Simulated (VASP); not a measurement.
# Ta (Fm-3m) in VASP: a series of runs, part 2 of 2

VASP 6.6.1. The steps go on from the part before.

## (3) Single point, LDA (7.11 Å³/atom)

This run uses another cell than the first one, of 7.11 Å³/atom.

INCAR

```
SYSTEM = Ta
PREC = Accurate ; ENCUT = 500
EDIFF = 1E-6 ; ISMEAR = -1
SIGMA = 0.1 ; LREAL = .FALSE.
LASPH = .TRUE. ; NELM = 120
ALGO = Normal ; ISIF = 2
LWAVE = .FALSE. ; LCHARG = .TRUE.
GGA = CA ; LELF = .TRUE.
LVHAR = .TRUE. ; NBANDS = 12
GGA_COMPAT = .FALSE.
```

KPOINTS

```
Automatic mesh
0
G
  16 16 16
  0 0 0
```

POSCAR

```
Ta
1.0
    0.0000000000      1.5262069752      1.5262069752
    1.5262069752      0.0000000000      1.5262069752
    1.5262069752      1.5262069752      0.0000000000
Ta
1
Direct
    0.0000000000      0.0000000000      0.0000000000
```

Potentials or basis: VASP PAW LDA potentials, release 64 (Ta_pv).

Started as:

```console
$ cat potpaw_LDA.64/Ta_pv/POTCAR > POTCAR
$ mpirun -np 1 vasp_std > vasp.out
```

Run time: 4.6 s. Hardware: 1 thread of Intel Xeon 8481C, shared host; peak memory 0.12 GiB.

The run converged, but its numbers aren't listed here, since they failed a check.

Caveat: the cell stands under pressure; spin-orbit coupling is left out, which moves the levels of the heavy elements.

## (4) Single point, LDA (16.00 Å³/atom)

This run uses another cell than the first one, of 16.00 Å³/atom.

INCAR

```
SYSTEM = Ta
PREC     = Accurate       ! precision mode
ENCUT    = 500            ! plane-wave cutoff, eV
EDIFF    = 1E-6           ! SCF threshold, eV
ISMEAR   = -1             ! smearing method
SIGMA    = 0.1            ! smearing width, eV
LREAL    = .FALSE.        ! projectors in reciprocal space
LASPH    = .TRUE.         ! aspherical terms in the spheres
NELM     = 120            ! most SCF steps
ALGO     = Normal         ! electronic algorithm
ISIF     = 2              ! what is computed and relaxed
LWAVE    = .FALSE.        ! write WAVECAR
LCHARG   = .FALSE.        ! write CHGCAR
GGA      = CA             ! functional
NBANDS   = 12             ! bands
GGA_COMPAT= .FALSE.
```

KPOINTS is that of step 3.

POSCAR

```
Ta
1.0
    0.0000000000      1.9998968981      1.9998968981
    1.9998968981      0.0000000000      1.9998968981
    1.9998968981      1.9998968981      0.0000000000
Ta
1
Direct
    0.0000000000      0.0000000000      0.0000000000
```

Started as:

```console
$ cat potpaw_LDA.64/Ta_pv/POTCAR > POTCAR
$ mpirun -np 1 vasp_std > vasp.out
```

Wall time 11 s (1 thread of Intel Xeon 8481C, shared host); peak memory 0.15 GiB.

It converged, with:

```yaml
Free_energy: -12.4080 eV
Pressure: 28.1 GPa
Band_gap_on_the_k_mesh: zero (an odd number of electrons rules out a gap without spin polarisation)
```

Levels at points of the mesh, in eV from the Fermi level:
| k point | band 3 | band 4 | band 5 | band 6 | band 7 | band 8 |
| --- | --- | --- | --- | --- | --- | --- |
| (0.00, 0.00, 0.00) | -32.88 | -8.72 | 0.27 | 0.27 | 0.27 | 3.95 |
| (0.50, 0.00, 0.00) | -33.11 | -5.34 | -0.04 | -0.04 | 1.50 | 6.91 |
| (0.50, 0.50, 0.00) | -33.50 | -5.42 | -4.28 | 4.12 | 6.89 | 7.82 |

Caveat: the cell stands under pressure; spin-orbit coupling is left out, which moves the levels of the heavy elements.

## (5) Single point, LDA (17.78 Å³/atom)

This run uses another cell than the first one, of 17.78 Å³/atom.

INCAR

```
SYSTEM = Ta
PREC = Accurate
ENCUT = 500
EDIFF = 1E-6
ISMEAR = -1
SIGMA = 0.1
LREAL = .False.
LASPH = .True.
NELM = 120
ALGO = Normal
ISIF = 2
LWAVE = .False.
LCHARG = .False.
GGA = CA
NBANDS = 12
GGA_COMPAT = .False.
```

KPOINTS

```
Automatic mesh
0
Gamma
  16 16 16
  0 0 0
```

POSCAR

```
Ta
1.0
    0.0000000000      2.0713815501      2.0713815501
    2.0713815501      0.0000000000      2.0713815501
    2.0713815501      2.0713815501      0.0000000000
Ta
1
Direct
    0.0000000000      0.0000000000      0.0000000000
```

Potentials or basis: VASP PAW LDA potentials, release 64 (Ta_pv).

Started as:

```console
$ cat potpaw_LDA.64/Ta_pv/POTCAR > POTCAR
$ mpirun -np 1 vasp_std > vasp.out
```

OUTCAR:

```text
SYSTEM = Ta
   PREC = Accurate
   ENCUT = 500
   EDIFF = 1E-6
   ISMEAR = -1
   LREAL = .False.
   LASPH = .True.
   NELM = 120
   ISIF = 2
   GGA = CA

 ion  position               nearest neighbor table
   1  0.000  0.000  0.000-

  LATTYP: Found a face centered cubic cell.
 ALAT       =     4.1427631002

  Lattice vectors:

 A1 = (   0.0000000000,   2.0713815501,   2.0713815501)
 A2 = (   2.0713815501,   0.0000000000,   2.0713815501)
[... 539 lines left out ...]
     12      22.2147      0.00000

 [... further k-points ...]

------------------------ aborting loop because EDIFF is reached ----------------------------------------

  FORCE on cell =-STRESS in cart. coord.  units (eV):
  Direction    XX          YY          ZZ          XY          YZ          ZX
  --------------------------------------------------------------------------------------
  -------------------------------------------------------------------------------------
  Total        0.0821190      0.0821190      0.0821190      0.0000000      0.0000000      0.0000000
  in kB        7.4019104      7.4019104      7.4019104      0.0000000      0.0000000      0.0000000
  external PRESSURE =       7.4019104 kB  Pullay stress =       0.0000000 kB

 VOLUME and BASIS-vectors are now :
 -----------------------------------------------------------------------------
  energy-cutoff  :      500.00
  volume of cell :       17.78
      direct lattice vectors                 reciprocal lattice vectors
     0.000000000  2.071381550  2.071381550    -0.241384790  0.241384790  0.241384790
     2.071381550  0.000000000  2.071381550     0.241384790 -0.241384790  0.241384790
     2.071381550  2.071381550  0.000000000     0.241384790  0.241384790 -0.241384790

 POSITION                                       TOTAL-FORCE (eV/Angst)
 -----------------------------------------------------------------------------------
      0.00000      0.00000      0.00000         0.000000      0.000000      0.000000
 -----------------------------------------------------------------------------------
    total drift:                               -0.000000      0.000000      0.000000

  FREE ENERGIE OF THE ION-ELECTRON SYSTEM (eV)
  ---------------------------------------------------
  free  energy   TOTEN  =       -12.5565824843 eV

  energy  without entropy=      -12.5156906925  energy(sigma->0) =      -12.53613659
```

OSZICAR:

```text
N       E                     dE             d eps       ncg     rms          rms(c)
DAV:   1     0.576776087627E+02    0.57678E+02   -0.59817E+03  3488   0.848E+02
DAV:   2    -0.120726198709E+02   -0.69750E+02   -0.67850E+02  3904   0.237E+02
DAV:   3    -0.130618275792E+02   -0.98921E+00   -0.98180E+00  4144   0.267E+01
DAV:   4    -0.130645141925E+02   -0.26866E-02   -0.26857E-02  3772   0.156E+00
DAV:   5    -0.130645225193E+02   -0.83268E-05   -0.83271E-05  4132   0.829E-02    0.135E+01
DAV:   6    -0.126799364728E+02    0.38459E+00   -0.31793E-01  3968   0.562E+00    0.641E+00
DAV:   7    -0.125590164266E+02    0.12092E+00   -0.25546E-01  4056   0.473E+00    0.309E-01
DAV:   8    -0.125566118230E+02    0.24046E-02   -0.33777E-03  3620   0.648E-01    0.948E-02
DAV:   9    -0.125565822788E+02    0.29544E-04   -0.54067E-05  4140   0.706E-02    0.256E-02
DAV:  10    -0.125565824843E+02   -0.20557E-06   -0.29103E-06  3704   0.173E-02
   1 F= -.12556582E+02 E0= -.12536137E+02  d E =-.408918E-01
```

stdout:

```text
POSCAR found type information on POSCAR Ta
 POSCAR found :  1 types and       1 ions
 scaLAPACK will be used
 LDA part: xc-table for (Slater(with rela. corr.)+CA(PZ))
 , standard interpolation
 POSCAR, INCAR and KPOINTS ok, starting setup
 FFT: planning ... GRIDC
 FFT: planning ... GRID_SOFT
 FFT: planning ... GRID
 WAVECAR not read
 entering main loop
```

Wall time 12 s (1 thread of Intel Xeon 8481C, shared host); peak memory 0.15 GiB.

Results:

- Free energy: -12.5566 eV
- Pressure: 0.7 GPa
- Band gap on the k mesh: zero (an odd number of electrons rules out a gap without spin polarisation)

Levels at points of the mesh, in eV from the Fermi level:
```tsv
k point	band 1	band 2	band 3	band 4	band 5	band 6	band 7	band 8	band 9	band 10
(0.00, 0.00, 0.00)	-33.25	-33.25	-33.25	-8.28	0.37	0.37	0.37	3.56	3.56	12.71
(0.50, 0.00, 0.00)	-34.49	-33.41	-33.41	-4.84	0.11	0.11	1.03	6.11	6.11	10.76
(0.50, 0.50, 0.00)	-34.41	-33.70	-33.70	-4.72	-3.64	3.36	6.07	6.88	6.88	11.63
```

Caveat: spin-orbit coupling is left out, which moves the levels of the heavy elements.

## (6) The runs side by side

| cell | gap on the mesh (eV) | pressure (GPa) |
| --- | --- | --- |
| a = 2.601 Å, angles 60.0°, 1 atom | none | 144.2 |
| a = 2.828 Å, angles 60.0°, 1 atom | none | 28.1 |
| a = 2.929 Å, angles 60.0°, 1 atom | none | 0.7 |

Alike in all rows: task single point; level LDA; potentials or basis VASP PAW LDA potentials, release 64 (Ta_pv); no spin polarisation; k mesh 16 × 16 × 16; cutoff (eV) 500; smearing fermi-dirac 0.1 eV.

Caveats: spin-orbit coupling is left out, which moves the levels of the heavy elements; the cell stands under pressure (at least some runs).

Total energies depend on the potentials used, so only differences within one code and one set of settings carry meaning.
